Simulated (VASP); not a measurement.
Write the native input for VASP 6.6.1 that does the following.

```yaml
Task: single point
Functional: PBE
Potentials_or_basis: VASP PAW PBE potentials, release 64 (Ho_3, S), 4f in core
Cutoff: 500 eV
k_mesh: 12 × 12 × 8
Occupations: gaussian, width 0.1 eV
Spin: no spin polarisation
Dipole_correction: no
Further_INCAR_settings: ALGO = Normal; EDIFF = 1e-06; NBANDS = 24
```

The structure of HoS4 lies in POSCAR:

```
HoS4
1.0
    5.4306980392      0.0000000000      0.0000000000
   -2.7153490196      4.7031224623      0.0000000000
    0.0000000000      0.0000000000      5.3106327111
Ho S
1 4
Direct
    0.0000000000      0.0000000000      0.5000000000
    0.5000000000      0.0000000000      0.5000000000
    0.0000000000      0.5000000000      0.5000000000
    0.5000000000      0.5000000000      0.5000000000
    0.0000000000      0.0000000000      0.0000000000
```

The cell was generated, and may not be a known phase.

These files were run (other wordings do the same):

INCAR

```
SYSTEM = HoS4
PREC = Accurate
ENCUT = 500
EDIFF = 1E-6
ISMEAR = 0
SIGMA = 0.1
LREAL = .False.
LASPH = .True.
NELM = 200
ALGO = Normal
ISIF = 2
LWAVE = .False.
LCHARG = .False.
GGA = PE
NBANDS = 24
GGA_COMPAT = .False.
LMAXMIX = 6
```

KPOINTS

```
regular mesh
0
Gamma
  12 12 8
  0 0 0
```

Potentials or basis: VASP PAW PBE potentials, release 64 (Ho_3, S), 4f in core.

Command:

```sh
$ cat potpaw_PBE.64/Ho_3/POTCAR potpaw_PBE.64/S/POTCAR > POTCAR
$ mpirun -np 1 vasp_std > vasp.out
```

It gave:

- Pressure: 0.0 GPa
- Band gap on the k mesh: zero (an odd number of electrons rules out a gap without spin polarisation)

Caveat: spin-orbit coupling is left out, which moves the levels of the heavy elements; the 4f electrons are frozen in the core, so they carry no moment and show no levels; the run has no spin polarisation.

Wall time 7 min on 1 thread of Intel(R) Xeon(R) Platinum 8488C (Sapphire Rapids) (shared host), peak memory 0.41 GiB.
